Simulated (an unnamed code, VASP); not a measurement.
YbOs3 in VASP and in the unnamed code

INCAR

```
  PREC = Accurate
  ENCUT = 520
  EDIFF = 1E-7
  ISMEAR = 0
  SIGMA = 0.05
  LREAL = False
  LASPH = True
  NELM = 80
  ALGO = Normal
  ISIF = 2
  LWAVE = False
  LCHARG = True
  GGA = PS
  LELF = True
  LVHAR = True
  NBANDS = 32
```

File KPOINTS:

```
regular mesh
0
Gamma
  8 8 8
```

File POSCAR:

```
YbOs3
1.0
    4.0150503841      0.0000000000      0.0000000000
    0.0000000000      4.0150503841      0.0000000000
    0.0000000000      0.0000000000      4.0150503841
Yb Os
1 3
Direct
    0.0000000000      0.0000000000      0.0000000000
    0.0000000000      0.5000000000      0.5000000000
    0.5000000000      0.5000000000      0.0000000000
    0.5000000000      0.0000000000      0.5000000000
```

Input for the unnamed code:

```yaml
crystal:
  lattice:
    - [4.0150503841, 0.0, 0.0]
    - [0.0, 4.0150503841, 0.0]
    - [0.0, 0.0, 4.0150503841]
  atoms:
    - { symbol: Yb, position: [0.0, 0.0, 0.0] }
    - { symbol: Os, position: [0.0, 0.5, 0.5] }
    - { symbol: Os, position: [0.5, 0.5, 0.0] }
    - { symbol: Os, position: [0.5, 0.0, 0.5] }
basis:
  ecutwfc: 420
  ecutrho_ratio: 4
kpoints:
  mp_grid: { grid: [8, 8, 8] }
hamiltonian:
  xc: pbesol
scf:
  occupations: { method: gaussian, width: 0.05 }
output:
  forces: true
  stress: true
  eigenvalues: true
  write_density: true
  write_potential: true
  elf: true
  volumetric_format: npy
```

Alike in both runs: task single point; functional PBEsol; k mesh 8 × 8 × 8; occupations gaussian, width 0.05 eV; no spin polarisation.

|  | VASP | unnamed code |
| --- | --- | --- |
| version | VASP 6.6.1 | unnamed code |
| potentials or method | VASP PAW PBE potentials, release 64 (Yb, Os) | scalar-relativistic, plane waves, PAW |
| plane-wave cutoff (eV) | 520 | 420 |
| valence electrons in the cell | 48 | 72 |

The unnamed code gave:

- gap on the k mesh at the Fermi level (eV): none
- pressure (GPa): -9.3

Q: What did VASP give for the same quantities?

A: gap on the k mesh at the Fermi level (eV): none; pressure (GPa): -8.9.

VASP's potentials were made for PBE, not for PBEsol. A gap of «none» marks a metal or a gap that the smearing closes. With one functional, cell and mesh, what is left measures potentials, basis and numerics. VASP's potentials hold 48 valence electrons a cell and the unnamed code's 72, so a difference there can come from the potentials and not from the codes.

Spin-orbit coupling is off throughout.

Run times:

|  | VASP | unnamed code |
| --- | --- | --- |
| wall time | not given | 4.4 s |
| run on | 1 core | 4 threads |
| processor | Intel Xeon 6975P-C (Granite Rapids) | not recorded |
| launch command | `mpirun -np 1 vasp_std > vasp.out` | `dft run input.yaml --threads 4 --pin off --max-ram 4096MiB --backend cpu --events-out ev --progress --plain --runs-dir out` |

Each time is that of a single run on a host shared with other jobs, which can slow it. A run may also have computed things that aren't shown. The unnamed code was a development build.
